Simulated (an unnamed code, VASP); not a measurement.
**One calculation of BeTe, two programs**

POSCAR

```
BeTe
1.0
   -0.0771512362      2.8363310980      2.8363310980
    2.8363310980     -0.0771512362      2.8363310980
    2.8363310980      2.8363310980     -0.0771512362
Be Te
1 1
Direct
   -0.0013260085     -0.0013260085     -0.0013260085
    0.2513260085      0.2513260085      0.2513260085
```

File INCAR.step1:

```
SYSTEM = BeTe
  PREC = Accurate
  ENCUT = 520
  EDIFF = 1E-5
  ISMEAR = 0
  SIGMA = 0.01
  LREAL = .FALSE.
  LASPH = .TRUE.
  NELM = 80
  ALGO = Normal
  ISIF = 2
  LWAVE = .TRUE.
  LCHARG = .FALSE.
  NBANDS = 11
  GGA = PE
```

INCAR.step2

```
SYSTEM = BeTe
  PREC = Accurate
  ENCUT = 520
  EDIFF = 1E-7
  ISMEAR = 0
  SIGMA = 0.01
  LREAL = .FALSE.
  LASPH = .TRUE.
  NELM = 80
  ALGO = Normal
  ISIF = 2
  LWAVE = .FALSE.
  LCHARG = .FALSE.
  GGA = PE
  LHFCALC = .TRUE.
  HFSCREEN = 0.2079
  PRECFOCK = Normal
  NBANDS = 11
  ISTART = 1
```

KPOINTS

```
regular mesh
0
G
  6 6 6
  0 0 0
```

Input for the unnamed code:

```yaml
crystal:
  lattice:
    - [-0.0771512362, 2.836331098, 2.836331098]
    - [2.836331098, -0.0771512362, 2.836331098]
    - [2.836331098, 2.836331098, -0.0771512362]
  atoms:
    - { symbol: Be, position: [-0.0013260085, -0.0013260085, -0.0013260085] }
    - { symbol: Te, position: [0.2513260085, 0.2513260085, 0.2513260085] }
kpoints:
  mp_grid: { grid: [6, 6, 6] }
  band_path:
    path:
      - [0.0, 0.0, 0.0]
      - [-0.5, -0.5, 0.0]
      - [-0.375, -0.375, 0.25]
      - [-0.375, 0.0, 0.375]
      - [0.0, 0.0, 0.5]
      - [-0.5, -0.25, 0.25]
      - [0.0, 0.5, 0.5]
    npoints: 1
hamiltonian:
  xc: hse06
scf:
  occupations: { method: fixed }
  n_extra_bands: 4
output:
  forces: true
  stress: true
  eigenvalues: true
```

Change from the starting cell: epitaxial_111 strain +3.0%.

Alike in both runs: task single point; functional HSE06; k mesh 6 × 6 × 6; no spin polarisation.

|  | VASP | unnamed code |
| --- | --- | --- |
| version | VASP 6.6.1 | unnamed code |
| potentials or method | VASP PAW PBE potentials, release 64 (Be, Te) | plane waves, PAW |
| plane-wave cutoff (eV) | 520 | 420 |
| occupations | gaussian, width 0.01 eV | fixed |
| valence electrons in the cell | 8 | 18 |

|  | VASP | unnamed code | unnamed code less VASP |
| --- | --- | --- | --- |
| gap on the k mesh at the Fermi level (eV) | 2.59 | 2.60 | +0.018 |
| pressure (GPa) | -3.4 | -3.3 | +0.11 |
| traceless stress, the component that is largest in VASP (GPa) | 1.26 | 1.27 | +0.004 |

VASP's potentials hold 8 valence electrons a cell and the unnamed code's 18, so a difference there can come from the potentials and not from the codes. The unnamed code's warnings: stress exchange threshold loose, stress scf threshold loose.

Neither program's run includes spin-orbit coupling.

Cost of the runs:

|  | unnamed code | VASP |
| --- | --- | --- |
| wall time | 22 s | not given |
| run on | 2 threads | 1 core |
| processor | AMD EPYC 7R13 (Zen 3) | AMD EPYC 7R13 (Zen 3) |
| GPUs | 1 NVIDIA H100 GPU | none |
| launch command | not recorded | `mpirun -np 1 vasp_std > vasp.out` |

Each run was timed once on a shared host, so it is rough. A time includes anything else that the run computed. The unnamed code was a development build.
